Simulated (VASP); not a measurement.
# S (I4/mmm) in VASP: further runs

The runs below take S through single point, with PBEsol.

All numbers are computed with VASP 6.6.1; they aren't measurements. Logs are shortened: lines on timing, memory, paths and dates and some standing lists are left out, and cuts for length are marked.

### Step 1. The cell of the first run

The structure is tetragonal, space group I4/mmm (No. 139). Conventional cell: a = 2.961 Å, b = 2.961 Å, c = 3.889 Å, α = 90.00°, β = 90.00°, γ = 90.00°. Within 3.9 Å of S (site symmetry 4/mmm) lie 14 S at 2.86 to 3.89 Å.

### Step 2. Single point, PBEsol (strain +0.050 along x and y, -0.025 along z)

The input, INCAR:

```
PREC = Accurate ; ENCUT = 520
EDIFF = 1E-6 ; ISMEAR = 0
SIGMA = 0.15 ; LREAL = F
LASPH = T ; NELM = 80
ALGO = Normal ; ISIF = 2
LWAVE = F ; LCHARG = T
GGA = PS ; LELF = T
LVHAR = T ; NBANDS = 9
```

The input, KPOINTS:

```
Automatic mesh
0
Gamma
  20 20 20
```

The input, POSCAR:

```
S
1.0
    0.0000000000      2.0940678612      1.9444915854
    2.0940678612      0.0000000000      1.9444915854
    2.0940678612      2.0940678612      0.0000000000
S
1
Direct
    0.0000000000      0.0000000000      0.0000000000
```

Potentials or basis: VASP PAW PBE potentials, release 64 (S).

Launch:

```console
$ cat potpaw_PBE.64/S/POTCAR > POTCAR
$ mpirun -np 1 vasp_std > vasp.out
```

OUTCAR:

```text
PREC = Accurate
   ENCUT = 520
   EDIFF = 1E-6
   ISMEAR = 0
   LREAL = F
   LASPH = T
   NELM = 80
   ISIF = 2
   GGA = PS

 ion  position               nearest neighbor table
   1  0.000  0.000  0.000-

  LATTYP: Found a body centered tetragonal cell.
 ALAT       =     2.9614591698
 C/A-ratio  =     1.3131983079

  Lattice vectors:

 A1 = (   0.0000000000,  -2.0940678612,  -1.9444915854)
 A2 = (   0.0000000000,   2.0940678612,  -1.9444915854)
 A3 = (   2.0940678612,   0.0000000000,   1.9444915854)

Analysis of symmetry for initial positions (statically):
=====================================================================
 Subroutine PRICEL returns:
 Original cell was already a primitive cell.

 Routine SETGRP: Setting up the symmetry group for a
 body centered tetragonal supercell.

 Subroutine GETGRP returns: Found 16 space group operations
 (whereof 16 operations were pure point group operations)
 out of a pool of 16 trial point group operations.

The static configuration has the point symmetry D_4h.

Analysis of symmetry for dynamics (positions and initial velocities):
=====================================================================
 Subroutine PRICEL returns:
 Original cell was already a primitive cell.

 Routine SETGRP: Setting up the symmetry group for a
 body centered tetragonal supercell.

 Subroutine GETGRP returns: Found 16 space group operations
 (whereof 16 operations were pure point group operations)
 out of a pool of 16 trial point group operations.

The dynamic configuration has the point symmetry D_4h.

 Subroutine INISYM returns: Found 16 space group operations
 (whereof 16 operations are pure point group operations),
 and found     1 'primitive' translations

----------------------------------------------------------------------------------------

                                     Primitive cell

  volume of cell :      17.0537

  direct lattice vectors                    reciprocal lattice vectors
     0.000000000  2.094067861  1.944491585    -0.238769721  0.238769721  0.257136623
     2.094067861  0.000000000  1.944491585     0.238769721 -0.238769721  0.257136623
     2.094067861  2.094067861  0.000000000     0.238769721  0.238769721 -0.257136623

  length of vectors
     2.857650737  2.857650737  2.961459170     0.424430445  0.424430445  0.424430445

  position of ions in fractional coordinates (direct lattice)
     0.000000000  0.000000000  0.000000000

  ion indices of the primitive-cell ions
   primitive index   ion index
                 1           1

----------------------------------------------------------------------------------------

 KPOINTS: Automatic mesh

Automatic generation of k-mesh.
 Grid dimensions read from file:
 generate k-points for:   20   20   20

 Generating k-lattice:

  Cartesian coordinates                     Fractional coordinates (reciprocal lattice)
    -0.011938486  0.011938486  0.012856831     0.050000000 -0.000000000  0.000000000
     0.011938486 -0.011938486  0.012856831    -0.000000000  0.050000000  0.000000000
     0.011938486  0.011938486 -0.012856831     0.000000000  0.000000000  0.050000000

  Length of vectors
     0.021221522  0.021221522  0.021221522

  Shift w.r.t. Gamma in fractional coordinates (k-lattice)
     0.000000000  0.000000000  0.000000000

 Subroutine IBZKPT returns following result:
 ===========================================

 Found    641 irreducible k-points:

 Following reciprocal coordinates:
            Coordinates               Weight
  0.000000  0.000000  0.000000      1.000000
  0.050000  0.000000  0.000000      8.000000
  0.100000 -0.000000  0.000000      8.000000
  0.150000 -0.000000  0.000000      8.000000
  0.200000 -0.000000  0.000000      8.000000
  0.250000 -0.000000  0.000000      8.000000
[... 16 lines left out ...]
 -0.400000  0.050000  0.000000      8.000000
 -0.350000  0.050000  0.000000      8.000000
 [... further k-points ...]
   k-points           NKPTS =    641   k-points in BZ     NKDIM =    641   number of bands    NBANDS=      9
   number of dos      NEDOS =    301   number of ions     NIONS =      1
   total plane-waves  NPLWV =  13824
   dimension x,y,z NGX =    24 NGY =   24 NGZ =   24
   dimension x,y,z NGXF=    48 NGYF=   48 NGZF=   48
   ions per type =               1
   NGX,Y,Z   is equivalent  to a cutoff of  13.96, 13.96, 13.47 a.u.
   NGXF,Y,Z  is equivalent  to a cutoff of  27.92, 27.92, 26.95 a.u.
 SYSTEM =  unknown system
   PREC   = accura    normal or accurate (medium, high low for compatibility)
   ISTART =      0    job   : 0-new  1-cont  2-samecut
   ICHARG =      2    charge: 1-file 2-atom 10-const
   ISPIN  =      1    spin polarized calculation?
   LNONCOLLINEAR =      F non collinear calculations
   LSORBIT =      F    spin-orbit coupling
   LASPH  =      T    aspherical Exc in radial PAW
   ENCUT  =  520.0 eV  38.22 Ry    6.18 a.u.   5.31  5.31  5.51*2*pi/ulx,y,z
   NELM   =     80;   NELMIN=  2; NELMDL= -5     # of ELM steps
   EDIFF  = 0.1E-05   stopping-criterion for ELM
   LREAL  =      F    real-space projection
   EDIFFG = 0.1E-04   stopping-criterion for IOM
   NSW    =      0    number of steps for IOM
   IBRION =     -1    ionic relax: 0-MD 1-quasi-New 2-CG
   NFREE  =      0    steps in history (QN), initial steepest desc. (CG)
   ISIF   =      2    stress and relaxation
   ISYM   =      2    0-nonsym 1-usesym 2-fastsym
   POTIM  = 0.5000    time-step for ionic-motion
   TEBEG  =    0.0;   TEEND  =   0.0 temperature during run
   PSTRESS=    0.0 pullay stress
   NELECT =       6.0000    total number of electrons
   NUPDOWN=      -1.0000    fix difference up-down
   EMIN   =  10.00;   EMAX   =-10.00  energy-range for DOS
   EFERMI =   0.00;   METHOD = LEGACY
   ISMEAR =     0;   SIGMA  =   0.15  broadening in eV -4-tet -1-fermi 0-gaus
   EFERMI_NEDOS =   21; number of points for ismear=-14 and -15
   IALGO  =     38    algorithm
   IMIX   =      4    mixing-type and parameters
     AMIX     =   0.40;   BMIX     =  1.00
     AMIX_MAG =   1.60;   BMIX_MAG =  1.00
  volume/ion in A,a.u.               =      17.05       115.08
  Fermi-wavevector in a.u.,A,eV,Ry     =   1.155720  2.183995 18.173156  1.335689
  Thomas-Fermi vector in A             =   2.292346
   LORBIT       =      0    0 simple, 1 ext, 2 COOP (PROOUT), +10 PAW based schemes
   GGA     = PS    functional components
   LHFCALC =     F    Hartree Fock is set to
   AEXX    =    0.0000 exact exchange contribution
   IVDW    =     0    specifies the selected vdW correction
   LEPSILON=     F    determine dielectric tensor
   LRPA    =     F    only Hartree local field effects (RPA)
 non-spin polarized calculation
 Gauss-broadening in eV      SIGMA  =   0.15
  energy-cutoff  :      520.00
  volume of cell :       17.05
 maximum number of plane-waves:       483
 NGX is ok and might be reduce to    24

 number of electron       6.0000001 magnetization

 Free energy of the ion-electron system (eV)
  ---------------------------------------------------
  ext. energy  EPLUGINS =         0.00000000
  ---------------------------------------------------
  free energy    TOTEN  =        -3.28395159 eV

  energy without entropy =       -3.27383058  energy(sigma->0) =       -3.27889109

 E-fermi :   6.3800     XC(G=0): -10.9654

 val. band max:        6.3779660939   @ k =   0.3000   0.2500   0.0000
 cond. band min:       6.3827090706   @ k =  -0.1500   0.0000   0.0500
 fundamental gap:      0.0047429766
 Fermi energy:         6.3800239183

 k-point     1 :       0.0000    0.0000    0.0000
  band No.  band energies     occupation
      1      -9.6564      2.00000
      2       9.1956      0.00000
      3       9.1956      0.00000
      4       9.2059      0.00000
      5      18.1902      0.00000
      6      18.1902      0.00000
      7      19.0834      0.00000
      8      19.4528      0.00000
      9      22.3971      0.00000

 k-point     2 :       0.0500    0.0000    0.0000
  band No.  band energies     occupation
      1      -9.6014      2.00000
      2       8.8880      0.00000
      3       9.1413      0.00000
      4       9.1767      0.00000
      5      18.1565      0.00000
      6      18.2858      0.00000
      7      19.0585      0.00000
      8      19.6594      0.00000
      9      22.2551      0.00000

 k-point     3 :       0.1000   -0.0000    0.0000
  band No.  band energies     occupation
      1      -9.4373      2.00000
      2       8.0521      0.00000
      3       8.9904      0.00000
      4       9.1056      0.00000
      5      17.8833      0.00000
      6      18.5174      0.00000
      7      19.1652      0.00000
      8      20.2800      0.00000
      9      21.9591      0.00000

 k-point     4 :       0.1500   -0.0000    0.0000
  band No.  band energies     occupation
      1      -9.1666      2.00000
      2       6.8880      0.00000
      3       8.7732      0.00000
      4       9.0017      0.00000
      5      17.3993      0.00000
      6      18.7045      0.00000
      7      19.4491      0.00000
      8      21.1760      0.00000
      9      21.8203      0.00000
[... 205 lines left out ...]
 k-point    22 :      -0.4500    0.0500    0.0000
  band No.  band energies     occupation
      1      -6.0342      2.00000
      2      -0.2653      2.00000
      3       7.5817      0.00000
      4       8.1279      0.00000
      5      15.5028      0.00000
      6      17.1591      0.00000
      7      18.2789      0.00000
      8      23.8093      0.00000
      9      26.5069      0.00000

 k-point    23 :      -0.4000    0.0500    0.0000
  band No.  band energies     occupation
      1      -6.4376      2.00000
      2       0.3767      2.00000
      3       7.7118      0.00000
      4       8.1007      0.00000
      5      15.6413      0.00000
      6      17.2511      0.00000
      7      18.3383      0.00000
      8      23.9510      0.00000
      9      26.3537      0.00000

 k-point    24 :      -0.3500    0.0500    0.0000
  band No.  band energies     occupation
      1      -6.9969      2.00000
      2       1.3617      2.00000
      3       7.8925      0.00000
      4       8.1092      0.00000
      5      15.8655      0.00000
      6      17.4621      0.00000
      7      18.5180      0.00000
      8      23.8857      0.00000
      9      24.9318      0.00000

 [... further k-points ...]

------------------------ aborting loop because EDIFF is reached ----------------------------------------

  FORCE on cell =-STRESS in cart. coord.  units (eV):
  Direction    XX          YY          ZZ          XY          YZ          ZX
  --------------------------------------------------------------------------------------
  -------------------------------------------------------------------------------------
  Total       -0.8498317     -0.8498317     -1.3876596      0.0000000      0.0000000     -0.0000000
  in kB      -79.8409952    -79.8409952   -130.3694855      0.0000000      0.0000000     -0.0000000
  external PRESSURE =     -96.6838253 kB  Pullay stress =       0.0000000 kB

 VOLUME and BASIS-vectors are now :
 -----------------------------------------------------------------------------
  energy-cutoff  :      520.00
  volume of cell :       17.05
      direct lattice vectors                 reciprocal lattice vectors
     0.000000000  2.094067861  1.944491585    -0.238769721  0.238769721  0.257136623
     2.094067861  0.000000000  1.944491585     0.238769721 -0.238769721  0.257136623
     2.094067861  2.094067861  0.000000000     0.238769721  0.238769721 -0.257136623

 POSITION                                       TOTAL-FORCE (eV/Angst)
 -----------------------------------------------------------------------------------
      0.00000      0.00000      0.00000        -0.000000      0.000000      0.000000
 -----------------------------------------------------------------------------------
    total drift:                                0.000000     -0.000000     -0.000000

  FREE ENERGIE OF THE ION-ELECTRON SYSTEM (eV)
  ---------------------------------------------------
  free  energy   TOTEN  =        -3.2839515946 eV

  energy  without entropy=       -3.2738305810  energy(sigma->0) =       -3.27889109
```

It took 42 s on 1 thread of Intel Xeon Platinum 8259CL at 2.50GHz (Skylake/Cascade Lake), shared host; peak memory 0.2 GiB.

What came out:

```
Free energy            : -3.2840 eV
Pressure               : -9.7 GPa
Band gap on the k mesh : zero (bands 3 and 4 overlap by 5.42 eV)
```

Caveat: the cell differs from its parent crystal (strain +0.050 along x and y, -0.025 along z); the stress differs along the axes, from -13 to -8 GPa; the PAW data sets were made with another functional, which shifts forces and pressure a little.

### Step 3. Single point, PBEsol (strain +0.050 along x and y, +0.000 along z)

The input, INCAR:

```
SYSTEM = S
ALGO = Normal
EDIFF = 1E-7
ENCUT = 520
GGA = PS
ISIF = 2
ISMEAR = 0
LASPH = .True.
LCHARG = .False.
LREAL = .False.
LWAVE = .False.
NBANDS = 9
NELM = 80
PREC = Accurate
SIGMA = 0.15
```

The input, KPOINTS:

```
k-points
0
Gamma
  20 20 20
  0 0 0
```

The input, POSCAR:

```
S
1.0
    0.0000000000      2.0940678612      1.9943503440
    2.0940678612      0.0000000000      1.9943503440
    2.0940678612      2.0940678612      0.0000000000
S
1
Direct
    0.0000000000      0.0000000000      0.0000000000
```

Potentials or basis: VASP PAW PBE potentials, release 64 (S).

Launch:

```console
$ cat potpaw_PBE.64/S/POTCAR > POTCAR
$ mpirun -np 1 vasp_std > vasp.out
```

Wall time 55 s (1 thread of Intel Xeon Platinum 8259CL at 2.50GHz (Skylake/Cascade Lake), shared host); peak memory 0.2 GiB.

Results (log left out):

```yaml
Free_energy: -3.2484 eV
Pressure: -10.9 GPa
Band_gap_on_the_k_mesh: zero (bands 3 and 4 overlap by 5.09 eV)
```

Stress tensor (GPa, compression positive):
```
 -9.70   0.00   0.00
  0.00  -9.70   0.00
  0.00   0.00 -13.16
```

Levels at points of the mesh, in eV from the Fermi level:
```csv
k point,band 1,band 2,band 3,band 4,band 5,band 6,band 7
"(0.00, 0.00, 0.00)",-15.79,2.71,2.71,2.73,11.88,11.88,12.47
"(0.50, 0.00, 0.00)",-12.26,-6.63,1.32,1.87,8.98,10.86,11.91
"(0.50, 0.50, 0.00)",-10.56,-5.48,-1.13,-1.13,5.14,5.97,20.99
"(0.50, 0.00, 0.50)",-11.07,-5.85,-0.77,-0.36,5.72,6.38,21.05
```

Caveat: the cell differs from its parent crystal (strain +0.050 along x and y, +0.000 along z); the cell stands under tension; the PAW data sets were made with another functional, which shifts forces and pressure a little.
